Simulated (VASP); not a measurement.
# TaSi14Ni16 (a cell with a defect) in VASP: single point with PBEsol

Aim: the single point of TaSi14Ni16 (a cell with a defect) with PBEsol.

Everything below comes from runs of VASP 6.6.1. Logs are shortened: lines on timing, memory, paths and dates and some standing lists are left out, and cuts for length are marked.

## 1. The cell of the first run

The cell holds a defect, 31 atoms: a = 8.324 Å, b = 8.324 Å, c = 8.324 Å, α = 103.76°, β = 131.83°, γ = 95.47°.

## 2. Single point, PBEsol

INCAR

```
PREC = Accurate ; ENCUT = 520
EDIFF = 1E-6 ; ISMEAR = 1
SIGMA = 0.1 ; LREAL = Auto
LASPH = T ; NELM = 120
ALGO = Normal ; ISIF = 2
LWAVE = F ; LCHARG = F
GGA = PS ; NBANDS = 134
GGA_COMPAT = F
```

KPOINTS

```
regular mesh
0
Gamma
  3 2 3
```

POSCAR

```
TaSi14Ni16
1.0
   -5.1384092200      3.3970616600      5.5985036000
    5.1384092200     -3.3970616600      5.5985036000
    5.1384092200      3.3970616600     -5.5985036000
Si Ta Ni
14 1 16
Direct
    0.1699431000      0.1973503000      0.7866697700
    0.1658444600      0.6984714500      0.3086279500
    0.6675970200      0.2025736600      0.2839157100
    0.3282739100      0.2991337800      0.2129766400
    0.8353253500      0.2978393300      0.7194715900
    0.8382254200      0.7868202100      0.2360293800
    0.3371952300      0.1368744400      0.5458629600
    0.3298112700      0.6192020100      0.0374909300
    0.8315755000      0.1182018400      0.0349134300
    0.8291204100      0.6172059300      0.5473716400
    0.1741744000      0.3879948200      0.4754861600
    0.1739177600      0.8809776800      0.9683095500
    0.6695726400      0.3856994900      0.9743393200
    0.6666334500      0.8842468000      0.4596090700
    0.6480283700      0.7533419900      0.8097858600
    0.4752030400      0.0946394400      0.8797925200
    0.4631125400      0.6006886400      0.3801008400
    0.9663815200      0.0947910800      0.3751285500
    0.9716917200      0.6030430000      0.8956175300
    0.0279131000      0.3991825200      0.1233054800
    0.0263467100      0.8975007900      0.6234757900
    0.5383711900      0.4148590300      0.6303255500
    0.5324016800      0.8978962800      0.1163111200
    0.0316515200      0.4079275200      0.6361285200
    0.0616638100      0.9114825700      0.1617770200
    0.5258280700      0.4072008800      0.1331824800
    0.4993230700      0.9276409800      0.5856503900
    0.4722013700      0.1017472300      0.3685711900
    0.4673632900      0.5781087100      0.8790546800
    0.9653152700      0.0828251200      0.8713920400
    0.9703995200      0.5801237500      0.3838425000
```

Potentials or basis: VASP PAW PBE potentials, release 64 (Si, Ta_pv, Ni).

Started as:

```console
$ cat potpaw_PBE.64/Si/POTCAR potpaw_PBE.64/Ta_pv/POTCAR potpaw_PBE.64/Ni/POTCAR > POTCAR
$ mpirun -np 1 vasp_std > vasp.out
```

OUTCAR:

```text
PREC = Accurate
   ENCUT = 520
   EDIFF = 1E-6
   ISMEAR = 1
   LREAL = Auto
   LASPH = T
   NELM = 120
   ISIF = 2
   GGA = PS

 ion  position               nearest neighbor table
   1  0.170  0.197  0.787-  21 2.27  26 2.32  24 2.34  16 2.43  30 2.43  18 2.43   4 2.68   5 2.71
                             7 3.10
   2  0.166  0.698  0.309-  27 2.24  20 2.27  25 2.30  31 2.31  17 2.41  19 2.47   6 2.60  15 3.18

   3  0.668  0.203  0.284-  26 2.30  23 2.31  28 2.32  24 2.34  16 2.41  18 2.41   5 2.72   4 2.72
[... 43 lines left out ...]
  25  0.062  0.911  0.162-   2 2.30  12 2.32   7 2.36  15 2.45   6 2.53   9 2.56  19 2.60  18 2.63
                            28 2.64  30 2.79  27 2.88
  26  0.526  0.407  0.133-  13 2.29   3 2.30   1 2.32   4 2.33   8 2.43  10 2.45  29 2.63  17 2.67
                            31 2.72  16 2.72
  27  0.499  0.928  0.586-   2 2.24  14 2.24   7 2.26  15 2.38  28 2.49   9 2.59  16 2.66  17 2.71
                            30 2.77  25 2.88
  28  0.472  0.102  0.369-   4 2.26   5 2.31   3 2.32   7 2.37  12 2.41  14 2.46  27 2.49  25 2.64
                            22 2.70  23 2.72
  29  0.467  0.578  0.879-   8 2.25  13 2.32  11 2.35   6 2.38  15 2.42  26 2.63  22 2.63  23 2.66
                            24 2.67
  30  0.965  0.083  0.871-   9 2.25   4 2.35   5 2.37  14 2.41  12 2.41   1 2.43  21 2.63  20 2.69
                            27 2.77  25 2.79  15 3.30
  31  0.970  0.580  0.384-   6 2.29  10 2.31   2 2.31  11 2.32  13 2.39  24 2.62  20 2.68  21 2.68
                            26 2.72

  LATTYP: Found a body centered orthorhombic cell.
 ALAT       =     6.7941233200
 B/A-ratio  =     1.5126040485
 C/A-ratio  =     1.6480429737

  Lattice vectors:

 A1 = (   5.1384092200,   3.3970616600,   5.5985036000)
 A2 = (  -5.1384092200,  -3.3970616600,   5.5985036000)
 A3 = (   5.1384092200,  -3.3970616600,  -5.5985036000)

Analysis of symmetry for initial positions (statically):
=====================================================================
 Subroutine PRICEL returns:
 Original cell was already a primitive cell.

 Routine SETGRP: Setting up the symmetry group for a
 body centered orthorhombic supercell.

 Subroutine GETGRP returns: Found  1 space group operations
 (whereof  1 operations were pure point group operations)
 out of a pool of  8 trial point group operations.

The static configuration has the point symmetry C_1 .

Analysis of symmetry for dynamics (positions and initial velocities):
=====================================================================
 Subroutine PRICEL returns:
 Original cell was already a primitive cell.

 Routine SETGRP: Setting up the symmetry group for a
 body centered orthorhombic supercell.

 Subroutine GETGRP returns: Found  1 space group operations
 (whereof  1 operations were pure point group operations)
 out of a pool of  8 trial point group operations.

The dynamic configuration has the point symmetry C_1 .

 Subroutine INISYM returns: Found  1 space group operations
 (whereof  1 operations are pure point group operations),
 and found     1 'primitive' translations

----------------------------------------------------------------------------------------

                                     Primitive cell

  volume of cell :     390.8986

  direct lattice vectors                    reciprocal lattice vectors
    -5.138409220  3.397061660  5.598503600     0.000000000  0.147186024  0.089309579
     5.138409220 -3.397061660  5.598503600     0.097306380  0.000000000  0.089309579
     5.138409220  3.397061660 -5.598503600     0.097306380  0.147186024  0.000000000

  length of vectors
     8.323852461  8.323852461  8.323852461     0.172162501  0.132078509  0.176443354

  position of ions in fractional coordinates (direct lattice)
     0.169943100  0.197350300  0.786669770
     0.165844460  0.698471450  0.308627950
     0.667597020  0.202573660  0.283915710
     0.328273910  0.299133780  0.212976640
     0.835325350  0.297839330  0.719471590
     0.838225420  0.786820210  0.236029380
[... 23 lines left out ...]
     0.965315270  0.082825120  0.871392040
     0.970399520  0.580123750  0.383842500

  ion indices of the primitive-cell ions
   primitive index   ion index
                 1           1
                 2           2
                 3           3
                 4           4
                 5           5
                 6           6
[... 59 lines left out ...]
|        The reciprocal lattice is face-centered orthorhombic,                |
|        whereas your k-lattice is triclinic.                                 |
|                                                                             |
|     Results are often still useful ...                                      |
|                                                                             |
 -----------------------------------------------------------------------------

 WARNING: IBZKPT: internal override: KBLOWUP is changed to .FALSE.
      ... skipping the blow-up phase ...

 Subroutine IBZKPT returns following result:
 ===========================================

 Found     10 irreducible k-points:

 Following reciprocal coordinates:
            Coordinates               Weight
  0.000000  0.000000  0.000000      1.000000
  0.333333  0.000000  0.000000      2.000000
  0.000000  0.500000  0.000000      1.000000
  0.333333  0.500000 -0.000000      2.000000
  0.000000 -0.000000  0.333333      2.000000
  0.333333  0.000000  0.333333      2.000000
 -0.333333 -0.000000  0.333333      2.000000
  0.000000  0.500000  0.333333      2.000000
  0.333333  0.500000  0.333333      2.000000
 -0.333333  0.500000  0.333333      2.000000
   k-points           NKPTS =     10   k-points in BZ     NKDIM =     10   number of bands    NBANDS=    134
   number of dos      NEDOS =    301   number of ions     NIONS =     31
   total plane-waves  NPLWV = 262144
   dimension x,y,z NGX =    64 NGY =   64 NGZ =   64
   dimension x,y,z NGXF=   128 NGYF=  128 NGZF=  128
   ions per type =              14   1  16
   NGX,Y,Z   is equivalent  to a cutoff of  12.78, 12.78, 12.78 a.u.
   NGXF,Y,Z  is equivalent  to a cutoff of  25.56, 25.56, 25.56 a.u.
 SYSTEM =  unknown system
   PREC   = accura    normal or accurate (medium, high low for compatibility)
   ISTART =      0    job   : 0-new  1-cont  2-samecut
   ICHARG =      2    charge: 1-file 2-atom 10-const
   ISPIN  =      1    spin polarized calculation?
   LNONCOLLINEAR =      F non collinear calculations
   LSORBIT =      F    spin-orbit coupling
   LASPH  =      T    aspherical Exc in radial PAW
   ENCUT  =  520.0 eV  38.22 Ry    6.18 a.u.  15.48 15.48 15.48*2*pi/ulx,y,z
   NELM   =    120;   NELMIN=  2; NELMDL= -5     # of ELM steps
   EDIFF  = 0.1E-05   stopping-criterion for ELM
   LREAL  =      T    real-space projection
   EDIFFG = 0.1E-04   stopping-criterion for IOM
   NSW    =      0    number of steps for IOM
   IBRION =     -1    ionic relax: 0-MD 1-quasi-New 2-CG
   NFREE  =      0    steps in history (QN), initial steepest desc. (CG)
   ISIF   =      2    stress and relaxation
   ISYM   =      2    0-nonsym 1-usesym 2-fastsym
   POTIM  = 0.5000    time-step for ionic-motion
   TEBEG  =    0.0;   TEEND  =   0.0 temperature during run
   PSTRESS=    0.0 pullay stress
   NELECT =     227.0000    total number of electrons
   NUPDOWN=      -1.0000    fix difference up-down
   EMIN   =  10.00;   EMAX   =-10.00  energy-range for DOS
   EFERMI =   0.00;   METHOD = LEGACY
   ISMEAR =     1;   SIGMA  =   0.10  broadening in eV -4-tet -1-fermi 0-gaus
   EFERMI_NEDOS =   21; number of points for ismear=-14 and -15
   IALGO  =     38    algorithm
   IMIX   =      4    mixing-type and parameters
     AMIX     =   0.40;   BMIX     =  1.00
     AMIX_MAG =   1.60;   BMIX_MAG =  1.00
  volume/ion in A,a.u.               =      12.61        85.09
  Fermi-wavevector in a.u.,A,eV,Ry     =   1.365826  2.581037 25.381411  1.865481
  Thomas-Fermi vector in A             =   2.492020
   LORBIT       =      0    0 simple, 1 ext, 2 COOP (PROOUT), +10 PAW based schemes
   GGA     = PS    functional components
   LHFCALC =     F    Hartree Fock is set to
   AEXX    =    0.0000 exact exchange contribution
   IVDW    =     0    specifies the selected vdW correction
   LEPSILON=     F    determine dielectric tensor
   LRPA    =     F    only Hartree local field effects (RPA)
 non-spin polarized calculation
 Methfessel and Paxton  Order N= 1 SIGMA  =   0.10
  energy-cutoff  :      520.00
  volume of cell :      390.90
 maximum number of plane-waves:     10544
 NGX is ok and might be reduce to    64
   NGX = 31   NGY = 31   NGZ = 31

 number of electron     226.9999993 magnetization

 Free energy of the ion-electron system (eV)
  ---------------------------------------------------
  ext. energy  EPLUGINS =         0.00000000
  ---------------------------------------------------
  free energy    TOTEN  =      -206.21438375 eV

  energy without entropy =     -206.21095682  energy(sigma->0) =     -206.21324144

 E-fermi :   9.5139     XC(G=0): -12.2197

 val. band max:        9.4945286691   @ k =   0.3333   0.0000   0.3333
 cond. band min:       9.5261442474   @ k =   0.3333   0.0000   0.0000
 fundamental gap:      0.0316155783
 Fermi energy:         9.5139389625

 k-point     1 :       0.0000    0.0000    0.0000
  band No.  band energies     occupation
      1     -25.5957      2.00000
      2     -25.5873      2.00000
      3     -25.5367      2.00000
      4      -3.0539      2.00000
      5      -1.4025      2.00000
      6      -0.8832      2.00000
[... 1269 lines left out ...]
    124      11.4042     -0.00000
    125      11.5267      0.00000
 [bands above 125 left out]

------------------------ aborting loop because EDIFF is reached ----------------------------------------

  FORCE on cell =-STRESS in cart. coord.  units (eV):
  Direction    XX          YY          ZZ          XY          YZ          ZX
  --------------------------------------------------------------------------------------
  -------------------------------------------------------------------------------------
  Total      -16.5019320    -17.3343763    -10.9145170     -0.4564235     -3.8177136      0.7772855
  in kB      -67.6365279    -71.0484702    -44.7353699     -1.8707446    -15.6476763      3.1858629
  external PRESSURE =     -61.1401227 kB  Pullay stress =       0.0000000 kB

 VOLUME and BASIS-vectors are now :
 -----------------------------------------------------------------------------
  energy-cutoff  :      520.00
  volume of cell :      390.90
      direct lattice vectors                 reciprocal lattice vectors
    -5.138409220  3.397061660  5.598503600     0.000000000  0.147186024  0.089309579
     5.138409220 -3.397061660  5.598503600     0.097306380  0.000000000  0.089309579
     5.138409220  3.397061660 -5.598503600     0.097306380  0.147186024  0.000000000

 POSITION                                       TOTAL-FORCE (eV/Angst)
 -----------------------------------------------------------------------------------
      4.18306      2.57926     -2.34788        -0.066143     -0.006048      0.015081
      4.32271     -0.76094      3.11102        -0.058328      0.002042      0.044134
     -0.93061      2.54419      3.28215        -0.055067     -0.003186      0.008771
      0.94463      0.82249      2.32019         0.063771      0.010330     -0.005307
      0.93512      4.26996      2.31606         0.065537     -0.001231     -0.016392
      0.94867      0.97643      7.77641         0.038223     -0.033211     -0.011999
[... 23 lines left out ...]
     -0.05703      5.95805      0.98953        -0.005826      0.003875      0.021666
     -0.03306      2.62973      6.53167        -0.034976     -0.047085     -0.043525
 -----------------------------------------------------------------------------------
    total drift:                               -0.000454      0.000074     -0.000509

  FREE ENERGIE OF THE ION-ELECTRON SYSTEM (eV)
  ---------------------------------------------------
  free  energy   TOTEN  =      -206.2143837464 eV

  energy  without entropy=     -206.2109568172  energy(sigma->0) =     -206.21324144
```

Run time: 74 min. Hardware: 1 thread of Intel Xeon 8259CL, shared host; peak memory 0.78 GiB.

What came out:

```
Free energy            : -206.2144 eV
Pressure               : -6.1 GPa
Largest force          : 0.102 eV/Å
Band gap on the k mesh : zero (an odd number of electrons rules out a gap without spin polarisation)
```

Forces on the atoms (eV/Å):
```
Si  -0.066 -0.006  0.015
Si  -0.058  0.002  0.044
Si  -0.055 -0.003  0.009
Si   0.064  0.010 -0.005
Si   0.066 -0.001 -0.016
Si   0.038 -0.033 -0.012
Si  -0.099  0.001 -0.024
Si  -0.074  0.003 -0.032
Si  -0.067  0.002 -0.006
Si  -0.057 -0.011 -0.032
Si   0.074 -0.009  0.010
Si   0.089  0.001  0.013
Si   0.079  0.010  0.021
Si   0.070  0.003  0.022
Ta  -0.076  0.040  0.016
Ni   0.039  0.012  0.062
Ni   0.021  0.023 -0.005
Ni  -0.008  0.004  0.010
Ni   0.009 -0.010  0.009
Ni   0.016  0.006 -0.003
Ni   0.048 -0.058 -0.038
Ni   0.055 -0.007  0.003
Ni   0.027  0.046 -0.014
Ni  -0.007  0.000  0.004
Ni  -0.012 -0.050 -0.034
Ni  -0.005 -0.008  0.001
Ni  -0.035  0.025  0.013
Ni   0.007  0.016 -0.046
Ni  -0.041  0.035  0.035
Ni  -0.006  0.004  0.022
Ni  -0.035 -0.047 -0.044
```

Caveat: the k points lie up to 0.41 Å⁻¹ apart, too coarse for converged energies and pressures of a metal; the PAW data sets were made with another functional, which shifts forces and pressure a little; spin-orbit coupling is left out, which moves the levels of the heavy elements; an odd number of electrons without spin polarisation forces a metal; a magnetic or distorted state may lie lower.

The gap in the log of VASP goes by the Fermi energy; the results here count the filled bands.